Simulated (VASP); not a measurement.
# TlFe (Fm-3m) in VASP: single point with PBE

Aim: the single point of TlFe with PBE.

Everything below comes from runs of VASP 6.6.1. Logs are shortened: lines on timing, memory, paths and dates and some standing lists are left out, and cuts for length are marked.

**1. The cell of the first run**

It takes space group Fm-3m (No. 225, cubic). The conventional cell has a = 5.595 Å, b = 5.595 Å, c = 5.595 Å, α = 90.00°, β = 90.00°, γ = 90.00°. Within 3.7 Å of Tl (site symmetry m-3m) lie 6 Fe at 2.80 Å. Fe (site symmetry m-3m) has 6 Tl at 2.80 Å within 3.7 Å.

**2. Single point, PBE**

INCAR reads:

```
SYSTEM = TlFe
PREC = Accurate ; ENCUT = 600
EDIFF = 1E-6 ; ISMEAR = -1
SIGMA = 0.1 ; LREAL = .FALSE.
LASPH = .TRUE. ; NELM = 120
ALGO = Normal ; ISIF = 2
LWAVE = .FALSE. ; LCHARG = .FALSE.
GGA = PE ; NBANDS = 18
GGA_COMPAT = .FALSE.
```

KPOINTS reads:

```
Automatic mesh
0
G
  10 10 10
  0 0 0
```

POSCAR reads:

```
TlFe
1.0
    0.0000000000      2.7975240000      2.7975240000
    2.7975240000      0.0000000000      2.7975240000
    2.7975240000      2.7975240000      0.0000000000
Tl Fe
1 1
Direct
    0.0000000000      0.0000000000      0.0000000000
    0.5000000000      0.5000000000      0.5000000000
```

Potentials or basis: VASP PAW PBE potentials, release 64 (Tl_d, Fe).

Command:

```sh
> cat potpaw_PBE.64/Tl_d/POTCAR potpaw_PBE.64/Fe/POTCAR > POTCAR
> mpirun -np 1 vasp_std > vasp.out
```

OUTCAR:

```text
SYSTEM = TlFe
   PREC = Accurate
   ENCUT = 600
   EDIFF = 1E-6
   ISMEAR = -1
   LREAL = .FALSE.
   LASPH = .TRUE.
   NELM = 120
   ISIF = 2
   GGA = PE

 ion  position               nearest neighbor table
   1  0.000  0.000  0.000-   2 2.80   2 2.80   2 2.80   2 2.80   2 2.80   2 2.80
   2  0.500  0.500  0.500-   1 2.80   1 2.80   1 2.80   1 2.80   1 2.80   1 2.80

  LATTYP: Found a face centered cubic cell.
 ALAT       =     5.5950480000

  Lattice vectors:

 A1 = (   0.0000000000,   2.7975240000,   2.7975240000)
 A2 = (   2.7975240000,   0.0000000000,   2.7975240000)
 A3 = (   2.7975240000,   2.7975240000,   0.0000000000)

Analysis of symmetry for initial positions (statically):
=====================================================================
 Subroutine PRICEL returns:
 Original cell was already a primitive cell.

 Routine SETGRP: Setting up the symmetry group for a
 face centered cubic supercell.

 Subroutine GETGRP returns: Found 48 space group operations
 (whereof 48 operations were pure point group operations)
 out of a pool of 48 trial point group operations.

The static configuration has the point symmetry O_h .

Analysis of symmetry for dynamics (positions and initial velocities):
=====================================================================
 Subroutine PRICEL returns:
 Original cell was already a primitive cell.

 Routine SETGRP: Setting up the symmetry group for a
 face centered cubic supercell.

 Subroutine GETGRP returns: Found 48 space group operations
 (whereof 48 operations were pure point group operations)
 out of a pool of 48 trial point group operations.

The dynamic configuration has the point symmetry O_h .

 Subroutine INISYM returns: Found 48 space group operations
 (whereof 48 operations are pure point group operations),
 and found     1 'primitive' translations

----------------------------------------------------------------------------------------

                                     Primitive cell

  volume of cell :      43.7876

  direct lattice vectors                    reciprocal lattice vectors
     0.000000000  2.797524000  2.797524000    -0.178729476  0.178729476  0.178729476
     2.797524000  0.000000000  2.797524000     0.178729476 -0.178729476  0.178729476
     2.797524000  2.797524000  0.000000000     0.178729476  0.178729476 -0.178729476

  length of vectors
     3.956296382  3.956296382  3.956296382     0.309568534  0.309568534  0.309568534

  position of ions in fractional coordinates (direct lattice)
     0.000000000  0.000000000  0.000000000
     0.500000000  0.500000000  0.500000000

  ion indices of the primitive-cell ions
   primitive index   ion index
                 1           1
                 2           2

----------------------------------------------------------------------------------------

 KPOINTS: Automatic mesh

Automatic generation of k-mesh.
 Grid dimensions read from file:
 generate k-points for:   10   10   10

 Generating k-lattice:

  Cartesian coordinates                     Fractional coordinates (reciprocal lattice)
    -0.017872948  0.017872948  0.017872948     0.100000000  0.000000000  0.000000000
     0.017872948 -0.017872948  0.017872948     0.000000000  0.100000000  0.000000000
     0.017872948  0.017872948 -0.017872948     0.000000000  0.000000000  0.100000000

  Length of vectors
     0.030956853  0.030956853  0.030956853

  Shift w.r.t. Gamma in fractional coordinates (k-lattice)
     0.000000000  0.000000000  0.000000000

 Subroutine IBZKPT returns following result:
 ===========================================

 Found     47 irreducible k-points:

 Following reciprocal coordinates:
            Coordinates               Weight
  0.000000  0.000000  0.000000      1.000000
  0.100000  0.000000  0.000000      8.000000
  0.200000  0.000000  0.000000      8.000000
  0.300000  0.000000  0.000000      8.000000
  0.400000  0.000000  0.000000      8.000000
  0.500000  0.000000  0.000000      4.000000
[... 16 lines left out ...]
  0.300000  0.300000  0.000000      6.000000
  0.400000  0.300000  0.000000     24.000000
 [... further k-points ...]
   k-points           NKPTS =     47   k-points in BZ     NKDIM =     47   number of bands    NBANDS=     18
   number of dos      NEDOS =    301   number of ions     NIONS =      2
   total plane-waves  NPLWV =  32768
   dimension x,y,z NGX =    32 NGY =   32 NGZ =   32
   dimension x,y,z NGXF=    64 NGYF=   64 NGZF=   64
   ions per type =               1   1
   NGX,Y,Z   is equivalent  to a cutoff of  13.45, 13.45, 13.45 a.u.
   NGXF,Y,Z  is equivalent  to a cutoff of  26.89, 26.89, 26.89 a.u.
 SYSTEM =  TlFe
   PREC   = accura    normal or accurate (medium, high low for compatibility)
   ISTART =      0    job   : 0-new  1-cont  2-samecut
   ICHARG =      2    charge: 1-file 2-atom 10-const
   ISPIN  =      1    spin polarized calculation?
   LNONCOLLINEAR =      F non collinear calculations
   LSORBIT =      F    spin-orbit coupling
   LASPH  =      T    aspherical Exc in radial PAW
   ENCUT  =  600.0 eV  44.10 Ry    6.64 a.u.   7.90  7.90  7.90*2*pi/ulx,y,z
   NELM   =    120;   NELMIN=  2; NELMDL= -5     # of ELM steps
   EDIFF  = 0.1E-05   stopping-criterion for ELM
   LREAL  =      F    real-space projection
   EDIFFG = 0.1E-04   stopping-criterion for IOM
   NSW    =      0    number of steps for IOM
   IBRION =     -1    ionic relax: 0-MD 1-quasi-New 2-CG
   NFREE  =      0    steps in history (QN), initial steepest desc. (CG)
   ISIF   =      2    stress and relaxation
   ISYM   =      2    0-nonsym 1-usesym 2-fastsym
   POTIM  = 0.5000    time-step for ionic-motion
   TEBEG  =    0.0;   TEEND  =   0.0 temperature during run
   PSTRESS=    0.0 pullay stress
   NELECT =      21.0000    total number of electrons
   NUPDOWN=      -1.0000    fix difference up-down
   EMIN   =  10.00;   EMAX   =-10.00  energy-range for DOS
   EFERMI =   0.00;   METHOD = LEGACY
   ISMEAR =    -1;   SIGMA  =   0.10  broadening in eV -4-tet -1-fermi 0-gaus
   EFERMI_NEDOS =   21; number of points for ismear=-14 and -15
   IALGO  =     38    algorithm
   IMIX   =      4    mixing-type and parameters
     AMIX     =   0.40;   BMIX     =  1.00
     AMIX_MAG =   1.60;   BMIX_MAG =  1.00
  volume/ion in A,a.u.               =      21.89       147.75
  Fermi-wavevector in a.u.,A,eV,Ry     =   1.281438  2.421566 22.341884  1.642082
  Thomas-Fermi vector in A             =   2.413807
   LORBIT       =      0    0 simple, 1 ext, 2 COOP (PROOUT), +10 PAW based schemes
   GGA     = PE    functional components
   LHFCALC =     F    Hartree Fock is set to
   AEXX    =    0.0000 exact exchange contribution
   IVDW    =     0    specifies the selected vdW correction
   LEPSILON=     F    determine dielectric tensor
   LRPA    =     F    only Hartree local field effects (RPA)
 non-spin polarized calculation
  energy-cutoff  :      600.00
  volume of cell :       43.79
 maximum number of plane-waves:      1476
   NGX = 15   NGY = 15   NGZ = 15

 number of electron      21.0000000 magnetization

 Free energy of the ion-electron system (eV)
  ---------------------------------------------------
  ext. energy  EPLUGINS =         0.00000000
  ---------------------------------------------------
  free energy    TOTEN  =        -7.90103062 eV

  energy without entropy =       -7.67460689  energy(sigma->0) =       -7.78781876

 E-fermi :   5.0996     XC(G=0): -10.6496

 val. band max:        5.0799659935   @ k =   0.3000   0.3000   0.0000
 cond. band min:       5.1016802606   @ k =  -0.4000   0.3000   0.1000
 fundamental gap:      0.0217142671
 Fermi energy:         5.0995647641

 k-point     1 :       0.0000    0.0000    0.0000
  band No.  band energies     occupation
      1      -6.0799      2.00000
      2      -6.0799      2.00000
      3      -5.9971      2.00000
      4      -5.9971      2.00000
      5      -5.9971      2.00000
      6      -3.8349      2.00000
[... 10 lines left out ...]
     17      16.6536      0.00000
     18      16.6536      0.00000

 k-point     2 :       0.1000    0.0000    0.0000
  band No.  band energies     occupation
      1      -6.0756      2.00000
      2      -6.0756      2.00000
      3      -5.9963      2.00000
      4      -5.9833      2.00000
      5      -5.9833      2.00000
      6      -3.6825      2.00000
[... 10 lines left out ...]
     17      16.1800      0.00000
     18      16.1816      0.00000

 k-point     3 :       0.2000    0.0000    0.0000
  band No.  band energies     occupation
      1      -6.0701      2.00000
      2      -6.0701      2.00000
      3      -5.9972      2.00000
      4      -5.9410      2.00000
      5      -5.9410      2.00000
      6      -3.2249      2.00000
[... 10 lines left out ...]
     17      15.2201      0.00000
     18      15.2201      0.00000

 k-point     4 :       0.3000    0.0000    0.0000
  band No.  band energies     occupation
      1      -6.0684      2.00000
      2      -6.0684      2.00000
      3      -6.0029      2.00000
      4      -5.8823      2.00000
      5      -5.8823      2.00000
      6      -2.4769      2.00000
[... 375 lines left out ...]
      4      -5.9027      2.00000
      5      -5.8819      2.00000
      6      -2.2470      2.00000
[... 10 lines left out ...]
     17      15.3308      0.00000
     18      16.3993      0.00000

 k-point    23 :       0.3000    0.3000    0.0000
  band No.  band energies     occupation
      1      -6.1468      2.00000
      2      -6.0807      2.00000
      3      -6.0143      2.00000
      4      -5.8345      2.00000
      5      -5.8345      2.00000
      6      -2.0952      2.00000
[... 10 lines left out ...]
     17      18.9587      0.00000
     18      18.9587      0.00000

 k-point    24 :       0.4000    0.3000    0.0000
  band No.  band energies     occupation
      1      -6.1700      2.00000
      2      -6.0828      2.00000
      3      -6.0042      2.00000
      4      -5.8119      2.00000
      5      -5.7998      2.00000
      6      -1.4828      2.00000
[... 10 lines left out ...]
     17      18.7316      0.00000
     18      18.8156      0.00000

 [... further k-points ...]

------------------------ aborting loop because EDIFF is reached ----------------------------------------

  FORCE on cell =-STRESS in cart. coord.  units (eV):
  Direction    XX          YY          ZZ          XY          YZ          ZX
  --------------------------------------------------------------------------------------
  -------------------------------------------------------------------------------------
  Total       -2.4937856     -2.4937856     -2.4937856      0.0000000      0.0000000     -0.0000000
  in kB      -91.2469264    -91.2469264    -91.2469264      0.0000000      0.0000000     -0.0000000
  external PRESSURE =     -91.2469264 kB  Pullay stress =       0.0000000 kB

 VOLUME and BASIS-vectors are now :
 -----------------------------------------------------------------------------
  energy-cutoff  :      600.00
  volume of cell :       43.79
      direct lattice vectors                 reciprocal lattice vectors
     0.000000000  2.797524000  2.797524000    -0.178729476  0.178729476  0.178729476
     2.797524000  0.000000000  2.797524000     0.178729476 -0.178729476  0.178729476
     2.797524000  2.797524000  0.000000000     0.178729476  0.178729476 -0.178729476

 POSITION                                       TOTAL-FORCE (eV/Angst)
 -----------------------------------------------------------------------------------
      0.00000      0.00000      0.00000         0.000000      0.000000     -0.000000
      2.79752      2.79752      2.79752        -0.000000      0.000000      0.000000
 -----------------------------------------------------------------------------------
    total drift:                                0.000000     -0.000000     -0.000000

  FREE ENERGIE OF THE ION-ELECTRON SYSTEM (eV)
  ---------------------------------------------------
  free  energy   TOTEN  =        -7.9010306216 eV

  energy  without entropy=       -7.6746068933  energy(sigma->0) =       -7.78781876
```

It took 30 s on 1 thread of Intel Xeon (Emerald Rapids), shared host; peak memory 0.21 GiB.

What came out:

* Free energy: -7.9010 eV
* Pressure: -9.1 GPa
* Band gap on the k mesh: zero (an odd number of electrons rules out a gap without spin polarisation)

Levels at points of the mesh, in eV from the Fermi level:
| k point | band 9 | band 10 | band 11 | band 12 | band 13 | band 14 |
| --- | --- | --- | --- | --- | --- | --- |
| (0.00, 0.00, 0.00) | -0.35 | -0.08 | -0.08 | 5.54 | 5.54 | 5.54 |
| (0.50, 0.00, 0.00) | -1.04 | -0.17 | -0.17 | 0.13 | 6.73 | 6.73 |
| (0.50, 0.50, 0.00) | -0.03 | -0.03 | 0.02 | 0.86 | 1.67 | 1.67 |

Caveat: the cell stands under tension; spin-orbit coupling is left out, which moves the levels of the heavy elements; the run has no spin polarisation. Spin polarisation is off, so any magnetic state and its effect on volume and gap are missing.

The gap in the log of VASP goes by the Fermi energy; the results here count the filled bands.